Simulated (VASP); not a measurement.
A run of VASP 6.6.1 is set up as follows.

The input INCAR:

```
PREC = Accurate ; ENCUT = 520
EDIFF = 1E-7 ; ISMEAR = -1
SIGMA = 0.05 ; LREAL = False
LASPH = True ; NELM = 80
ALGO = Normal ; ISIF = 2
LWAVE = False ; LCHARG = False
GGA = RP ; NBANDS = 50
```

File KPOINTS:

```
Automatic mesh
0
Gamma
  3 6 6
```

The input POSCAR:

```
SnSe
1.0
   11.2656567555      0.0000000000      0.0000000000
    0.0000000000      4.1333714366      0.0000000000
    0.0000000000      0.0000000000      4.3997223406
Sn Se
4 4
Direct
    0.8770000000      0.7500000000      0.9090000000
    0.6230000000      0.2500000000      0.4090000000
    0.3770000000      0.7500000000      0.5910000000
    0.1230000000      0.2500000000      0.0910000000
    0.6430000000      0.7500000000      0.9840000000
    0.8570000000      0.2500000000      0.4840000000
    0.1430000000      0.7500000000      0.5160000000
    0.3570000000      0.2500000000      0.0160000000
```

Potentials or basis: VASP PAW PBE potentials, release 64 (Sn_d, Se).

The run is started by

```bash
$ cat potpaw_PBE.64/Sn_d/POTCAR potpaw_PBE.64/Se/POTCAR > POTCAR
$ mpirun -np 1 vasp_std > vasp.out
```

Task: Predict the band gap on the k mesh.

Result: 0.57 eV (least direct gap 0.73 eV).

Task: Predict the largest force.

Result: 0.634 eV/Å.

Task: Estimate the pressure.

Result: 6.8 GPa.

Stress tensor (GPa, compression positive):
```
8.98 0.00 0.00
0.00 5.78 0.00
0.00 0.00 5.54
```

Caveat: the cell stands under pressure; semilocal functionals underestimate gaps, and a narrow one can read as zero; the PAW data sets were made with another functional, which shifts forces and pressure a little; spin-orbit coupling is left out, which moves the levels of the heavy elements. A k mesh can miss the band edges.

Timing: the RPBE single point behind this (8 atoms in its input) needed 5.8 min of wall time on one MPI rank of Intel Xeon Platinum 8259CL (Skylake/Cascade Lake). The host was shared with other jobs.
